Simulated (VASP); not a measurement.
Write the native input for VASP 6.6.1 that does the following.

```yaml
Task: single point
Functional: LDA
Potentials_or_basis: VASP PAW LDA potentials, release 64 (Sn_d, Cu)
Cutoff: 520 eV
k_mesh: 8 × 8 × 8
Occupations: fermi-dirac, width 0.05 eV
Spin: no spin polarisation
Dipole_correction: no
Further_INCAR_settings: ALGO = Fast; EDIFF = 1e-06; NBANDS = 34
```

The structure of CuSn3 lies in POSCAR:

```
CuSn3
1.0
   -2.2547372270      2.2547372270      4.9029612579
    2.2547372270     -2.2547372270      4.9029612579
    2.2547372270      2.2547372270     -4.9029612579
Sn Cu
3 1
Direct
    0.5000000000      0.5000000000      0.0000000000
    0.2500000000      0.7500000000      0.5000000000
    0.7500000000      0.2500000000      0.5000000000
    0.0000000000      0.0000000000      0.0000000000
```

The input as run:

INCAR

```
SYSTEM = CuSn3
PREC = Accurate
ENCUT = 520
EDIFF = 1E-6
ISMEAR = -1
SIGMA = 0.05
LREAL = .False.
LASPH = .True.
NELM = 60
ALGO = Fast
ISIF = 2
LWAVE = .False.
LCHARG = .False.
NBANDS = 34
```

KPOINTS

```
regular mesh
0
Gamma
  8 8 8
  0 0 0
```

Potentials or basis: VASP PAW LDA potentials, release 64 (Sn_d, Cu).

Launch:

```bash
$ cat potpaw_LDA.64/Sn_d/POTCAR potpaw_LDA.64/Cu/POTCAR > POTCAR
$ mpirun -np 1 vasp_std > vasp.out
```

Results of the run:

```yaml
Pressure: -6.4 GPa
Band_gap_on_the_k_mesh: zero (an odd number of electrons rules out a gap without spin polarisation)
```

Caveat: the cell stands under tension; spin-orbit coupling is left out, which moves the levels of the heavy elements.

Run time: 4.8 min on 1 thread of Intel(R) Xeon(R) Platinum 8559C (Emerald Rapids), with other jobs on the host, peak memory 0.36 GiB.
